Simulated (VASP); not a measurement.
**Pa2Te: single point with PBEsol**

Crystal: Pa2Te.

```
CELL_PARAMETERS angstrom
0.00000 3.50693 3.50693
3.50693 0.00000 3.50693
3.50693 3.50693 0.00000
ATOMIC_POSITIONS crystal
Pa 0.25000 0.25000 0.25000
Pa 0.75000 0.75000 0.75000
Te 0.00000 0.00000 0.00000
```

| Quantity | Value |
| --- | --- |
| Program | VASP 6.6.1 |
| Task | single point |
| Functional | PBEsol |
| Potentials or basis | VASP PAW PBE potentials, release 64 (Pa, Te) |
| Cutoff | 520 eV |
| k mesh | 8 × 8 × 8 |
| Occupations | gaussian, width 0.05 eV |
| Spin | collinear spin |
| Starting moments | [0.05, 0.05, 0.0] μB |
| Dipole correction | no |
| Further INCAR settings | ALGO = Normal; EDIFF = 1e-06; NBANDS = 27 |

```
Pressure                                              : 0.0 GPa
Band gap on the k mesh                                : zero (filled and empty bands overlap)
Net moment                                            : 0.02 μB per cell
Valence electrons inside the program's atomic spheres : Pa 10.72; Te 3.58
```

Levels at points of the mesh, in eV from the Fermi level:
Spin up:
```tsv
k point	band 12	band 13	band 14	band 15	band 16	band 17	band 18	band 19	band 20	band 21
(0.00, 0.00, 0.00)	-5.35	-2.01	-2.01	-1.70	0.45	0.45	0.45	0.62	0.62	0.62
(0.50, 0.00, 0.00)	-4.42	-0.72	-0.68	-0.68	-0.43	0.03	0.03	0.16	0.16	0.59
(0.50, 0.50, 0.00)	-3.51	-1.54	-1.35	-1.06	-0.32	0.33	0.34	0.39	0.39	0.53
```
Spin down:
```tsv
k point	band 12	band 13	band 14	band 15	band 16	band 17	band 18	band 19	band 20	band 21
(0.00, 0.00, 0.00)	-5.35	-2.01	-2.01	-1.70	0.45	0.45	0.45	0.62	0.62	0.62
(0.50, 0.00, 0.00)	-4.42	-0.71	-0.68	-0.68	-0.42	0.03	0.03	0.16	0.16	0.59
(0.50, 0.50, 0.00)	-3.51	-1.53	-1.34	-1.06	-0.32	0.33	0.34	0.40	0.40	0.53
```

Run time: 100 s on 1 thread of Intel(R) Xeon(R) 6975P-C (Granite Rapids), on a shared host, peak memory 0.36 GiB.

Caveat: the PAW data sets were made with another functional, which shifts forces and pressure a little; spin-orbit coupling is left out, which moves the levels of the heavy elements.
